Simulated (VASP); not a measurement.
# ZrC (Fm-3m) in VASP: notebook

ZrC is run at these levels: PBE, PBE+D3(BJ), r2SCAN; tasks: electric field gradients.

Everything below comes from runs of VASP 6.6.1. Logs are shortened: lines on timing, memory, paths and dates and some standing lists are left out, and cuts for length are marked.

### Step 1. The cell of the first run

It takes space group Fm-3m (No. 225, cubic). The conventional cell has a = 4.730 Å, b = 4.730 Å, c = 4.730 Å, α = 90.00°, β = 90.00°, γ = 90.00°. Within 3.1 Å of Zr (site symmetry m-3m) lie 6 C at 2.37 Å. C (site symmetry m-3m) has 6 Zr at 2.37 Å within 3.1 Å.

### Step 2. Electric field gradients, PBE

File INCAR:

```
SYSTEM = ZrC
  PREC = Accurate
  ENCUT = 520
  EDIFF = 1E-8
  ISMEAR = -1
  SIGMA = 0.02
  LREAL = .False.
  LASPH = .True.
  NELM = 120
  ALGO = Normal
  ISIF = 2
  LWAVE = .False.
  LCHARG = .False.
  GGA = PE
  LEFG = .True.
  NBANDS = 15
  GGA_COMPAT = .False.
```

File KPOINTS:

```
regular mesh
0
Gamma
  10 10 10
  0 0 0
```

File POSCAR:

```
ZrC
1.0
    0.0000000000      2.3650000000      2.3650000000
    2.3650000000      0.0000000000      2.3650000000
    2.3650000000      2.3650000000      0.0000000000
Zr C
1 1
Direct
    0.5000000000      0.5000000000      0.5000000000
    0.0000000000      0.0000000000      0.0000000000
```

Potentials or basis: VASP PAW PBE potentials, release 64 (Zr_sv, C).

Run with:

```bash
$ cat potpaw_PBE.64/Zr_sv/POTCAR potpaw_PBE.64/C/POTCAR > POTCAR
$ mpirun -np 1 vasp_std > vasp.out
```

OUTCAR:

```text
SYSTEM = ZrC
   PREC = Accurate
   ENCUT = 520
   EDIFF = 1E-8
   ISMEAR = -1
   LREAL = .False.
   LASPH = .True.
   NELM = 120
   ISIF = 2
   GGA = PE

 ion  position               nearest neighbor table
   1  0.500  0.500  0.500-   2 2.37   2 2.37   2 2.37   2 2.37   2 2.37   2 2.37
   2  0.000  0.000  0.000-   1 2.37   1 2.37   1 2.37   1 2.37   1 2.37   1 2.37

  LATTYP: Found a face centered cubic cell.
 ALAT       =     4.7300000000

  Lattice vectors:

 A1 = (   0.0000000000,   2.3650000000,   2.3650000000)
 A2 = (   2.3650000000,   0.0000000000,   2.3650000000)
 A3 = (   2.3650000000,   2.3650000000,   0.0000000000)

Analysis of symmetry for initial positions (statically):
=====================================================================
 Subroutine PRICEL returns:
 Original cell was already a primitive cell.

 Routine SETGRP: Setting up the symmetry group for a
 face centered cubic supercell.

 Subroutine GETGRP returns: Found 48 space group operations
 (whereof 48 operations were pure point group operations)
 out of a pool of 48 trial point group operations.

The static configuration has the point symmetry O_h .

Analysis of symmetry for dynamics (positions and initial velocities):
=====================================================================
 Subroutine PRICEL returns:
 Original cell was already a primitive cell.

 Routine SETGRP: Setting up the symmetry group for a
 face centered cubic supercell.

 Subroutine GETGRP returns: Found 48 space group operations
 (whereof 48 operations were pure point group operations)
 out of a pool of 48 trial point group operations.

The dynamic configuration has the point symmetry O_h .

 Subroutine INISYM returns: Found 48 space group operations
 (whereof 48 operations are pure point group operations),
 and found     1 'primitive' translations

----------------------------------------------------------------------------------------

                                     Primitive cell

  volume of cell :      26.4560

  direct lattice vectors                    reciprocal lattice vectors
     0.000000000  2.365000000  2.365000000    -0.211416490  0.211416490  0.211416490
     2.365000000  0.000000000  2.365000000     0.211416490 -0.211416490  0.211416490
     2.365000000  2.365000000  0.000000000     0.211416490  0.211416490 -0.211416490

  length of vectors
     3.344615075  3.344615075  3.344615075     0.366184103  0.366184103  0.366184103

  position of ions in fractional coordinates (direct lattice)
     0.500000000  0.500000000  0.500000000
     0.000000000  0.000000000  0.000000000

  ion indices of the primitive-cell ions
   primitive index   ion index
                 1           1
                 2           2

----------------------------------------------------------------------------------------

 KPOINTS: regular mesh

Automatic generation of k-mesh.
 Grid dimensions read from file:
 generate k-points for:   10   10   10

 Generating k-lattice:

  Cartesian coordinates                     Fractional coordinates (reciprocal lattice)
    -0.021141649  0.021141649  0.021141649     0.100000000  0.000000000  0.000000000
     0.021141649 -0.021141649  0.021141649     0.000000000  0.100000000  0.000000000
     0.021141649  0.021141649 -0.021141649     0.000000000  0.000000000  0.100000000

  Length of vectors
     0.036618410  0.036618410  0.036618410

  Shift w.r.t. Gamma in fractional coordinates (k-lattice)
     0.000000000  0.000000000  0.000000000

 Subroutine IBZKPT returns following result:
 ===========================================

 Found     47 irreducible k-points:

 Following reciprocal coordinates:
            Coordinates               Weight
  0.000000  0.000000  0.000000      1.000000
  0.100000  0.000000  0.000000      8.000000
  0.200000  0.000000  0.000000      8.000000
  0.300000  0.000000  0.000000      8.000000
  0.400000  0.000000  0.000000      8.000000
  0.500000  0.000000  0.000000      4.000000
[... 16 lines left out ...]
  0.300000  0.300000  0.000000      6.000000
  0.400000  0.300000  0.000000     24.000000
 [... further k-points ...]
   k-points           NKPTS =     47   k-points in BZ     NKDIM =     47   number of bands    NBANDS=     15
   number of dos      NEDOS =    301   number of ions     NIONS =      2
   total plane-waves  NPLWV =  21952
   dimension x,y,z NGX =    28 NGY =   28 NGZ =   28
   dimension x,y,z NGXF=    56 NGYF=   56 NGZF=   56
   ions per type =               1   1
   NGX,Y,Z   is equivalent  to a cutoff of  13.92, 13.92, 13.92 a.u.
   NGXF,Y,Z  is equivalent  to a cutoff of  27.84, 27.84, 27.84 a.u.
 SYSTEM =  ZrC
   PREC   = accura    normal or accurate (medium, high low for compatibility)
   ISTART =      0    job   : 0-new  1-cont  2-samecut
   ICHARG =      2    charge: 1-file 2-atom 10-const
   ISPIN  =      1    spin polarized calculation?
   LNONCOLLINEAR =      F non collinear calculations
   LSORBIT =      F    spin-orbit coupling
   LASPH  =      T    aspherical Exc in radial PAW
   ENCUT  =  520.0 eV  38.22 Ry    6.18 a.u.   6.22  6.22  6.22*2*pi/ulx,y,z
   NELM   =    120;   NELMIN=  2; NELMDL= -5     # of ELM steps
   EDIFF  = 0.1E-07   stopping-criterion for ELM
   LREAL  =      F    real-space projection
   EDIFFG = 0.1E-06   stopping-criterion for IOM
   NSW    =      0    number of steps for IOM
   IBRION =     -1    ionic relax: 0-MD 1-quasi-New 2-CG
   NFREE  =      0    steps in history (QN), initial steepest desc. (CG)
   ISIF   =      2    stress and relaxation
   ISYM   =      2    0-nonsym 1-usesym 2-fastsym
   POTIM  = 0.5000    time-step for ionic-motion
   TEBEG  =    0.0;   TEEND  =   0.0 temperature during run
   PSTRESS=    0.0 pullay stress
   NELECT =      16.0000    total number of electrons
   NUPDOWN=      -1.0000    fix difference up-down
   EMIN   =  10.00;   EMAX   =-10.00  energy-range for DOS
   EFERMI =   0.00;   METHOD = LEGACY
   ISMEAR =    -1;   SIGMA  =   0.02  broadening in eV -4-tet -1-fermi 0-gaus
   EFERMI_NEDOS =   21; number of points for ismear=-14 and -15
   IALGO  =     38    algorithm
   IMIX   =      4    mixing-type and parameters
     AMIX     =   0.40;   BMIX     =  1.00
     AMIX_MAG =   1.60;   BMIX_MAG =  1.00
  volume/ion in A,a.u.               =      13.23        89.27
  Fermi-wavevector in a.u.,A,eV,Ry     =   1.384439  2.616209 26.077880  1.916670
  Thomas-Fermi vector in A             =   2.508943
   LORBIT       =      0    0 simple, 1 ext, 2 COOP (PROOUT), +10 PAW based schemes
   GGA     = PE    functional components
   LHFCALC =     F    Hartree Fock is set to
   AEXX    =    0.0000 exact exchange contribution
   IVDW    =     0    specifies the selected vdW correction
   LEPSILON=     F    determine dielectric tensor
   LRPA    =     F    only Hartree local field effects (RPA)
 non-spin polarized calculation
  energy-cutoff  :      520.00
  volume of cell :       26.46
 maximum number of plane-waves:       728
 NGX is ok and might be reduce to    28

 number of electron      16.0000000 magnetization

 Free energy of the ion-electron system (eV)
  ---------------------------------------------------
  ext. energy  EPLUGINS =         0.00000000
  ---------------------------------------------------
  free energy    TOTEN  =       -19.45737790 eV

  energy without entropy =      -19.45713983  energy(sigma->0) =      -19.45725886

 E-fermi :   9.3972     XC(G=0): -12.0405

 val. band max:        9.3350364036   @ k =   0.1000   0.0000   0.0000
 cond. band min:       9.4379976295   @ k =   0.5000   0.5000   0.0000
 fundamental gap:      0.1029612259
 Fermi energy:         9.3972302971

 k-point     1 :       0.0000    0.0000    0.0000
  band No.  band energies     occupation
      1     -38.7802      2.00000
      2     -16.5024      2.00000
      3     -16.5024      2.00000
      4     -16.5024      2.00000
      5      -1.8420      2.00000
      6      10.3275      0.00000
      7      10.3275      0.00000
      8      10.3275      0.00000
      9      10.4848      0.00000
     10      10.4848      0.00000
     11      10.4848      0.00000
     12      12.1556      0.00000
     13      12.1556      0.00000
     14      16.4926      0.00000
     15      19.8263      0.00000

 k-point     2 :       0.1000    0.0000    0.0000
  band No.  band energies     occupation
      1     -38.7714      2.00000
      2     -16.5838      2.00000
      3     -16.5096      2.00000
      4     -16.5096      2.00000
      5      -1.6238      2.00000
      6       9.0418      2.00000
      7       9.3350      1.91458
      8       9.3350      1.91458
      9      10.8485      0.00000
     10      10.8485      0.00000
     11      11.2773      0.00000
     12      13.2418      0.00000
     13      13.2418      0.00000
     14      16.9670      0.00000
     15      20.4169      0.00000

 k-point     3 :       0.2000    0.0000    0.0000
  band No.  band energies     occupation
      1     -38.7482      2.00000
      2     -16.7909      2.00000
      3     -16.5284      2.00000
      4     -16.5284      2.00000
      5      -1.0227      2.00000
      6       7.4660      2.00000
      7       8.1672      2.00000
      8       8.1672      2.00000
      9      11.4846      0.00000
     10      11.4847      0.00000
     11      11.8340      0.00000
     12      15.0793      0.00000
     13      15.0793      0.00000
     14      17.9343      0.00000
     15      21.7662      0.00000
[... 343 lines left out ...]
 k-point    23 :       0.3000    0.3000    0.0000
  band No.  band energies     occupation
      1     -38.6995      2.00000
      2     -16.9751      2.00000
      3     -16.6767      2.00000
      4     -16.6767      2.00000
      5      -0.4940      2.00000
      6       6.0807      2.00000
      7       8.4418      2.00000
      8       9.0704      2.00000
      9       9.0704      2.00000
     10      13.1256      0.00000
     11      14.4829      0.00000
     12      14.4829      0.00000
     13      16.3159      0.00000
     14      20.9539      0.00000
     15      23.8381      0.00000

 k-point    24 :       0.4000    0.3000    0.0000
  band No.  band energies     occupation
      1     -38.6810      2.00000
      2     -17.0716      2.00000
      3     -16.7286      2.00000
      4     -16.7042      2.00000
      5      -0.3656      2.00000
      6       6.2365      2.00000
      7       7.7369      2.00000
      8       8.7702      2.00000
      9       9.5961      0.00010
     10      13.8470      0.00000
     11      14.7782      0.00000
     12      14.8933      0.00000
     13      16.9755      0.00000
     14      20.8397      0.00000
     15      22.1697      0.00000

 [... further k-points ...]

------------------------ aborting loop because EDIFF is reached ----------------------------------------

  FORCE on cell =-STRESS in cart. coord.  units (eV):
  Direction    XX          YY          ZZ          XY          YZ          ZX
  --------------------------------------------------------------------------------------
  -------------------------------------------------------------------------------------
  Total       -0.4472316     -0.4472316     -0.4472316      0.0000000     -0.0000000     -0.0000000
  in kB      -27.0844269    -27.0844269    -27.0844269      0.0000000     -0.0000000     -0.0000000
  external PRESSURE =     -27.0844269 kB  Pullay stress =       0.0000000 kB

 VOLUME and BASIS-vectors are now :
 -----------------------------------------------------------------------------
  energy-cutoff  :      520.00
  volume of cell :       26.46
      direct lattice vectors                 reciprocal lattice vectors
     0.000000000  2.365000000  2.365000000    -0.211416490  0.211416490  0.211416490
     2.365000000  0.000000000  2.365000000     0.211416490 -0.211416490  0.211416490
     2.365000000  2.365000000  0.000000000     0.211416490  0.211416490 -0.211416490

 POSITION                                       TOTAL-FORCE (eV/Angst)
 -----------------------------------------------------------------------------------
      2.36500      2.36500      2.36500        -0.000000      0.000000     -0.000000
      0.00000      0.00000      0.00000         0.000000     -0.000000      0.000000
 -----------------------------------------------------------------------------------
    total drift:                                0.000000      0.000000      0.000000

  FREE ENERGIE OF THE ION-ELECTRON SYSTEM (eV)
  ---------------------------------------------------
  free  energy   TOTEN  =       -19.4573778989 eV

  energy  without entropy=      -19.4571398272  energy(sigma->0) =      -19.45725886

 Electric field gradients (V/A^2)
---------------------------------------------------------------------
 ion       V_xx      V_yy      V_zz      V_xy      V_xz      V_yz
---------------------------------------------------------------------
   1       0.000    -0.000    -0.000    -0.000    -0.000    -0.000
   2      -0.000    -0.000     0.000    -0.000    -0.000    -0.000
---------------------------------------------------------------------

 Electric field gradients after diagonalization (V/A^2)
 (convention: |V_zz| > |V_xx| > |V_yy|)
----------------------------------------------------------------------
 ion       V_xx      V_yy      V_zz     asymmetry (V_yy - V_xx)/ V_zz
----------------------------------------------------------------------
   1       0.000     0.000    -0.000       0.000
   2       0.000     0.000    -0.000       0.000
----------------------------------------------------------------------

           NMR quadrupolar parameters

 Cq : quadrupolar parameter    Cq=e*Q*V_zz/h
 eta: asymmetry parameters     (V_yy - V_xx)/ V_zz
 Q  : nuclear electric quadrupole moment in mb (millibarn)
----------------------------------------------------------------------
 ion       Cq(MHz)       eta       Q (mb)
----------------------------------------------------------------------
   1      -0.000       0.000       1.000
   2      -0.000       0.000       1.000
----------------------------------------------------------------------
```

It took 28 s on 1 thread of Intel Xeon 8259CL, shared host; peak memory 0.17 GiB.

Results:

| Item | Value |
| --- | --- |
| Free energy | -19.4574 eV |
| Pressure | -2.7 GPa |
| Band gap on the k mesh | zero (bands 8 and 9 overlap by 1.26 eV) |
| Largest electric field gradient by atom | under 0.05 V/Å² on every atom |

Levels at points of the mesh, in eV from the Fermi level:
| k point | band 4 | band 5 | band 6 | band 7 | band 8 | band 9 | band 10 | band 11 | band 12 | band 13 |
| --- | --- | --- | --- | --- | --- | --- | --- | --- | --- | --- |
| (0.00, 0.00, 0.00) | -25.90 | -11.24 | 0.93 | 0.93 | 0.93 | 1.09 | 1.09 | 1.09 | 2.76 | 2.76 |
| (0.50, 0.00, 0.00) | -25.97 | -8.26 | -5.22 | -2.87 | -2.87 | 4.40 | 4.40 | 5.22 | 6.45 | 9.91 |
| (0.50, 0.50, 0.00) | -26.16 | -10.07 | -2.09 | -1.70 | 0.04 | 0.04 | 4.35 | 5.53 | 5.53 | 7.76 |

### Step 3. Electric field gradients, PBE

File INCAR:

```
SYSTEM = ZrC
ALGO     = Normal         ! electronic algorithm
EDIFF    = 1E-8           ! SCF threshold, eV
ENCUT    = 520            ! plane-wave cutoff, eV
GGA      = PE             ! functional
GGA_COMPAT= .False.      
ISIF     = 2              ! what is computed and relaxed
ISMEAR   = -1             ! smearing method
LASPH    = .True.         ! aspherical terms in the spheres
LCHARG   = .False.        ! write CHGCAR
LEFG     = .True.       
LREAL    = .False.        ! projectors in reciprocal space
LWAVE    = .False.        ! write WAVECAR
NBANDS   = 15             ! bands
NELM     = 120            ! most SCF steps
PREC     = Accurate       ! precision mode
SIGMA    = 0.05           ! smearing width, eV
```

File KPOINTS:

```
k-points
0
Gamma
  12 12 12
  0 0 0
```

POSCAR is that of step 2.

Potentials or basis: VASP PAW PBE potentials, release 64 (Zr_sv, C).

Run with:

```bash
$ cat potpaw_PBE.64/Zr_sv/POTCAR potpaw_PBE.64/C/POTCAR > POTCAR
$ mpirun -np 1 vasp_std > vasp.out
```

OUTCAR:

```text
SYSTEM = ZrC
   EDIFF = 1E-8
   ENCUT = 520
   GGA = PE
   ISIF = 2
   ISMEAR = -1
   LASPH = .True.
   LREAL = .False.
   NELM = 120
   PREC = Accurate

 ion  position               nearest neighbor table
   1  0.500  0.500  0.500-   2 2.37   2 2.37   2 2.37   2 2.37   2 2.37   2 2.37
   2  0.000  0.000  0.000-   1 2.37   1 2.37   1 2.37   1 2.37   1 2.37   1 2.37

  LATTYP: Found a face centered cubic cell.
 ALAT       =     4.7300000000

  Lattice vectors:

 A1 = (   0.0000000000,   2.3650000000,   2.3650000000)
 A2 = (   2.3650000000,   0.0000000000,   2.3650000000)
 A3 = (   2.3650000000,   2.3650000000,   0.0000000000)

Analysis of symmetry for initial positions (statically):
=====================================================================
 Subroutine PRICEL returns:
 Original cell was already a primitive cell.

 Routine SETGRP: Setting up the symmetry group for a
 face centered cubic supercell.

[... 621 lines left out ...]
      direct lattice vectors                 reciprocal lattice vectors
     0.000000000  2.365000000  2.365000000    -0.211416490  0.211416490  0.211416490
     2.365000000  0.000000000  2.365000000     0.211416490 -0.211416490  0.211416490
     2.365000000  2.365000000  0.000000000     0.211416490  0.211416490 -0.211416490

 POSITION                                       TOTAL-FORCE (eV/Angst)
 -----------------------------------------------------------------------------------
      2.36500      2.36500      2.36500        -0.000000      0.000000     -0.000000
      0.00000      0.00000      0.00000         0.000000     -0.000000      0.000000
 -----------------------------------------------------------------------------------
    total drift:                                0.000000      0.000000      0.000000

  FREE ENERGIE OF THE ION-ELECTRON SYSTEM (eV)
  ---------------------------------------------------
  free  energy   TOTEN  =       -19.4598923573 eV

  energy  without entropy=      -19.4569682748  energy(sigma->0) =      -19.45843032

 Electric field gradients (V/A^2)
---------------------------------------------------------------------
 ion       V_xx      V_yy      V_zz      V_xy      V_xz      V_yz
---------------------------------------------------------------------
   1      -0.000    -0.000     0.000    -0.000    -0.000    -0.000
   2      -0.000    -0.000     0.000    -0.000    -0.000    -0.000
---------------------------------------------------------------------

 Electric field gradients after diagonalization (V/A^2)
 (convention: |V_zz| > |V_xx| > |V_yy|)
----------------------------------------------------------------------
 ion       V_xx      V_yy      V_zz     asymmetry (V_yy - V_xx)/ V_zz
----------------------------------------------------------------------
   1       0.000     0.000    -0.000       0.000
   2       0.000     0.000    -0.000       0.000
----------------------------------------------------------------------

           NMR quadrupolar parameters

 Cq : quadrupolar parameter    Cq=e*Q*V_zz/h
 eta: asymmetry parameters     (V_yy - V_xx)/ V_zz
 Q  : nuclear electric quadrupole moment in mb (millibarn)
----------------------------------------------------------------------
 ion       Cq(MHz)       eta       Q (mb)
----------------------------------------------------------------------
   1      -0.000       0.000       1.000
   2      -0.000       0.000       1.000
----------------------------------------------------------------------
```

stdout:

```text
POSCAR found type information on POSCAR ZrC
 POSCAR found :  2 types and       2 ions
 scaLAPACK will be used
 LDA part: xc-table for (Slater+PW92), standard interpolation
 POSCAR, INCAR and KPOINTS ok, starting setup
 FFT: planning ... GRIDC
 FFT: planning ... GRID_SOFT
 FFT: planning ... GRID
 WAVECAR not read
 entering main loop
ion   1

ion   2
```

Run time: 38 s. Hardware: 1 thread of Intel Xeon 8259CL, shared host; peak memory 0.17 GiB.

What came out:

| Quantity | Value |
| --- | --- |
| Free energy | -19.4599 eV |
| Pressure | -2.6 GPa |
| Band gap on the k mesh | zero (bands 8 and 9 overlap by 1.30 eV) |
| Largest electric field gradient by atom | under 0.05 V/Å² on every atom |

[end of part 1 of 2]

The gap in the log of VASP goes by the Fermi energy; the results here count the filled bands.